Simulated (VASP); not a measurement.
# Al5P2 (P4mm) in VASP: relaxation of cell and atoms with PBE

Aim: the relaxation of cell and atoms of Al5P2 with PBE.

Program: VASP 6.6.1. These are calculated values, not measurements. Logs are shortened: lines on timing, memory, paths and dates and some standing lists are left out, and cuts for length are marked.

**1. The cell of the first run**

It takes space group P4mm (No. 99, tetragonal). Conventional cell: a = 4.496 Å, b = 4.496 Å, c = 5.613 Å, α = 90.00°, β = 90.00°, γ = 90.00°. Al (site symmetry 4mm) has 8 Al at 2.42 Å and 4 P at 2.86 Å within 3.2 Å. Al (site symmetry m) has 3 Al at 1.76 to 1.94 Å and 1 P at 1.78 Å within 2.3 Å. Within 2.4 Å of P (site symmetry 2mm) lie 2 Al at 1.78 Å.

The cell was generated, and may not be a known phase.

**2. Relaxation of cell and atoms, PBE**

INCAR reads:

```
SYSTEM = Al5P2
ALGO = Normal
EDIFF = 1E-7
EDIFFG = -0.08
ENCUT = 500
GGA = PE
GGA_COMPAT = .False.
IBRION = 2
ISIF = 3
ISMEAR = 0
LASPH = .True.
LCHARG = .False.
LREAL = .False.
LWAVE = .False.
NELM = 120
NELMIN = 4
NSW = 36
PREC = Accurate
SIGMA = 0.2
```

KPOINTS reads:

```
k-points
0
Gamma
  4 4 3
  0 0 0
```

POSCAR reads:

```
Al5P2
1.0
    4.4959039200      0.0000000000      0.0000000000
    0.0000000000      4.4959039200      0.0000000000
    0.0000000000      0.0000000000      5.6131118900
Al P
5 2
Direct
    0.5000000000      0.5000000000      0.1200909400
    0.6956531400      0.0000000000      0.0800412600
    0.3043468600      0.0000000000      0.0800412600
    0.0000000000      0.6956531400      0.0800412600
    0.0000000000      0.3043468600      0.0800412600
    0.5000000000      0.0000000000      0.8051980100
    0.0000000000      0.5000000000      0.8051980100
```

Potentials or basis: VASP PAW PBE potentials, release 64 (Al, P).

Command:

```sh
cat potpaw_PBE.64/Al/POTCAR potpaw_PBE.64/P/POTCAR > POTCAR
mpirun -np 1 vasp_std > vasp.out
```

OUTCAR:

```text
SYSTEM = Al5P2
   EDIFF = 1E-7
   EDIFFG = -0.08
   ENCUT = 500
   GGA = PE
   IBRION = 2
   ISIF = 3
   ISMEAR = 0
   LASPH = .True.
   LREAL = .False.
   NELM = 120
   NELMIN = 4
   NSW = 36
   PREC = Accurate

 ion  position               nearest neighbor table
   1  0.500  0.500  0.120-   2 2.42   3 2.42   4 2.42   5 2.42   2 2.42   3 2.42   4 2.42   5 2.42
                             6 2.86   6 2.86   7 2.86   7 2.86
   2  0.696  0.000  0.080-   3 1.76   6 1.78   5 1.94   4 1.94   1 2.42   1 2.42   3 2.74   7 3.05
                             7 3.05
   3  0.304  0.000  0.080-   2 1.76   6 1.78   5 1.94   4 1.94   1 2.42   1 2.42   2 2.74   7 3.05
                             7 3.05
   4  0.000  0.696  0.080-   5 1.76   7 1.78   2 1.94   3 1.94   1 2.42   1 2.42   5 2.74   6 3.05
                             6 3.05
   5  0.000  0.304  0.080-   4 1.76   7 1.78   2 1.94   3 1.94   1 2.42   1 2.42   4 2.74   6 3.05
                             6 3.05
   6  0.500  0.000  0.805-   2 1.78   3 1.78   1 2.86   1 2.86   5 3.05   4 3.05   4 3.05   5 3.05

   7  0.000  0.500  0.805-   4 1.78   5 1.78   1 2.86   1 2.86   3 3.05   2 3.05   3 3.05   2 3.05

  LATTYP: Found a simple tetragonal cell.
 ALAT       =     4.4959039200
 C/A-ratio  =     1.2484946275

  Lattice vectors:

 A1 = (   4.4959039200,   0.0000000000,   0.0000000000)
 A2 = (   0.0000000000,   4.4959039200,   0.0000000000)
 A3 = (   0.0000000000,   0.0000000000,   5.6131118900)

Analysis of symmetry for initial positions (statically):
=====================================================================
 Subroutine PRICEL returns:
 Original cell was already a primitive cell.

 Routine SETGRP: Setting up the symmetry group for a
 simple tetragonal supercell.

 Subroutine GETGRP returns: Found  8 space group operations
 (whereof  8 operations were pure point group operations)
 out of a pool of 16 trial point group operations.

The static configuration has the point symmetry C_4v.

Analysis of symmetry for dynamics (positions and initial velocities):
=====================================================================
 Subroutine PRICEL returns:
 Original cell was already a primitive cell.

 Routine SETGRP: Setting up the symmetry group for a
 simple tetragonal supercell.

 Subroutine GETGRP returns: Found  8 space group operations
 (whereof  8 operations were pure point group operations)
 out of a pool of 16 trial point group operations.

The dynamic configuration has the point symmetry C_4v.

 Subroutine INISYM returns: Found  8 space group operations
 (whereof  8 operations are pure point group operations),
 and found     1 'primitive' translations

[... 89 lines left out ...]
   ENCUT  =  500.0 eV  36.75 Ry    6.06 a.u.   8.20  8.20 10.23*2*pi/ulx,y,z
   NELM   =    120;   NELMIN=  4; NELMDL= -5     # of ELM steps
   EDIFF  = 0.1E-06   stopping-criterion for ELM
   LREAL  =      F    real-space projection
   EDIFFG = -.8E-01   stopping-criterion for IOM
   NSW    =     36    number of steps for IOM
   IBRION =      2    ionic relax: 0-MD 1-quasi-New 2-CG
   NFREE  =      1    steps in history (QN), initial steepest desc. (CG)
   ISIF   =      3    stress and relaxation
   ISYM   =      2    0-nonsym 1-usesym 2-fastsym
   POTIM  = 0.5000    time-step for ionic-motion
   TEBEG  =    0.0;   TEEND  =   0.0 temperature during run
   PSTRESS=    0.0 pullay stress
   NELECT =      25.0000    total number of electrons
   NUPDOWN=      -1.0000    fix difference up-down
   EMIN   =  10.00;   EMAX   =-10.00  energy-range for DOS
   EFERMI =   0.00;   METHOD = LEGACY
   ISMEAR =     0;   SIGMA  =   0.20  broadening in eV -4-tet -1-fermi 0-gaus
   EFERMI_NEDOS =   21; number of points for ismear=-14 and -15
   IALGO  =     38    algorithm
   IMIX   =      4    mixing-type and parameters
     AMIX     =   0.40;   BMIX     =  1.00
     AMIX_MAG =   1.60;   BMIX_MAG =  1.00
  volume/ion in A,a.u.               =      16.21       109.38
  Fermi-wavevector in a.u.,A,eV,Ry     =   0.988801  1.868563 13.302791  0.977728
  Thomas-Fermi vector in A             =   2.120354
   LORBIT       =      0    0 simple, 1 ext, 2 COOP (PROOUT), +10 PAW based schemes
   GGA     = PE    functional components
   LHFCALC =     F    Hartree Fock is set to
   AEXX    =    0.0000 exact exchange contribution
   IVDW    =     0    specifies the selected vdW correction
   LEPSILON=     F    determine dielectric tensor
   LRPA    =     F    only Hartree local field effects (RPA)
 conjugate gradient relaxation of ions
 non-spin polarized calculation
 Gauss-broadening in eV      SIGMA  =   0.20
  energy-cutoff  :      500.00
  volume of cell :      113.46
 maximum number of plane-waves:      2904
 NGX is ok and might be reduce to    36

--------------------------------------- Ionic step        1  -------------------------------------------

 number of electron      25.0000000 magnetization

 Free energy of the ion-electron system (eV)
  ---------------------------------------------------
  ext. energy  EPLUGINS =         0.00000000
  ---------------------------------------------------
  free energy    TOTEN  =         5.33235368 eV

  energy without entropy =        5.35399185  energy(sigma->0) =        5.34317277

------------------------ aborting loop because EDIFF is reached ----------------------------------------

  FORCE on cell =-STRESS in cart. coord.  units (eV):
  Direction    XX          YY          ZZ          XY          YZ          ZX
  --------------------------------------------------------------------------------------
  -------------------------------------------------------------------------------------
  Total       88.0392214     88.0392214     76.9351180      0.0000000      0.0000000      0.0000000
  in kB     1243.2229911   1243.2229911   1086.4192804      0.0000000      0.0000000      0.0000000
  external PRESSURE =    1190.9550875 kB  Pullay stress =       0.0000000 kB
[... 800 lines left out ...]
      3      -2.5077      2.00000
      4      -2.5077      2.00000
      5      -2.1886      2.00000
      6      -0.7256      2.00000
[... 8 lines left out ...]
     15       5.9991      0.00000
     16       5.9991      0.00000

[... ionic steps 4 to 21 ...]

--------------------------------------- Ionic step       22  -------------------------------------------

 number of electron      25.0000009 magnetization

------------------------ aborting loop because EDIFF is reached ----------------------------------------
[... 77 lines left out ...]
--------------------------------------- Ionic step       24  -------------------------------------------

 number of electron      25.0000008 magnetization

 Free energy of the ion-electron system (eV)
  ---------------------------------------------------
  ext. energy  EPLUGINS =         0.00000000
  ---------------------------------------------------
  free energy    TOTEN  =       -27.47756742 eV

  energy without entropy =      -27.41264693  energy(sigma->0) =      -27.44510717

 E-fermi :   4.2234     XC(G=0):  -8.7625

 val. band max:        4.1545034355   @ k =   0.2500   0.0000   0.3333
 cond. band min:       4.2258381337   @ k =   0.0000   0.0000   0.3333
 fundamental gap:      0.0713346982
 Fermi energy:         4.2233700310
[... 260 lines left out ...]
  FREE ENERGIE OF THE ION-ELECTRON SYSTEM (eV)
  ---------------------------------------------------
  free  energy   TOTEN  =       -27.4775674218 eV

  energy  without entropy=      -27.4126469269  energy(sigma->0) =      -27.44510717

 reached required accuracy - stopping structural energy minimisation
```

It took 9 min on 1 thread of Intel Xeon 8481C, shared host; peak memory 0.23 GiB.

Results:

| Property | Result |
| --- | --- |
| Free energy | -27.4776 eV |
| Relaxed volume | 23.33 Å³/atom |
| Relaxed cell | a = 6.333 Å, b = 6.333 Å, c = 4.071 Å, α = 90.00°, β = 90.00°, γ = 90.00° |
| Space group after relaxing (to 0.1 Å) | P4/mmm (No. 123) |
| Pressure after relaxing | 0.1 GPa |
| Largest force after relaxing | 0.037 eV/Å |
| Band gap on the k mesh | zero (an odd number of electrons rules out a gap without spin polarisation) |

Forces on the atoms (eV/Å):
```
Al   0.000  0.000 -0.012
Al  -0.037  0.000  0.003
Al   0.037  0.000  0.003
Al   0.000 -0.037  0.003
Al   0.000  0.037  0.003
P    0.000  0.000  0.000
P    0.000  0.000  0.000
```

Stress tensor (GPa, compression positive):
```
-0.01  0.00  0.00
 0.00 -0.01  0.00
 0.00  0.00  0.38
```

Final structure:
```xyz
7
Lattice="6.3332 0.0000 0.0000 0.0000 6.3332 0.0000 0.0000 0.0000 4.0710" Properties=species:S:1:pos:R:3 pbc="T T T"
Al    3.1666    3.1666    0.5711
Al    4.4908    0.0000    0.6176
Al    1.8424    0.0000    0.6176
Al    0.0000    4.4908    0.6176
Al    0.0000    1.8424    0.6176
P     3.1666    0.0000    2.6534
P     0.0000    3.1666    2.6534
```

Caveat: the k points lie up to 0.51 Å⁻¹ apart in the final cell, too coarse for converged energies and pressures of a metal; the volume moved by over 15 % at a fixed basis, so the end points are rough; the relaxation stopped at a loose force limit of 0.08 eV/Å, so its end isn't a converged minimum.

The gap in the log of VASP goes by the Fermi energy; the results here count the filled bands.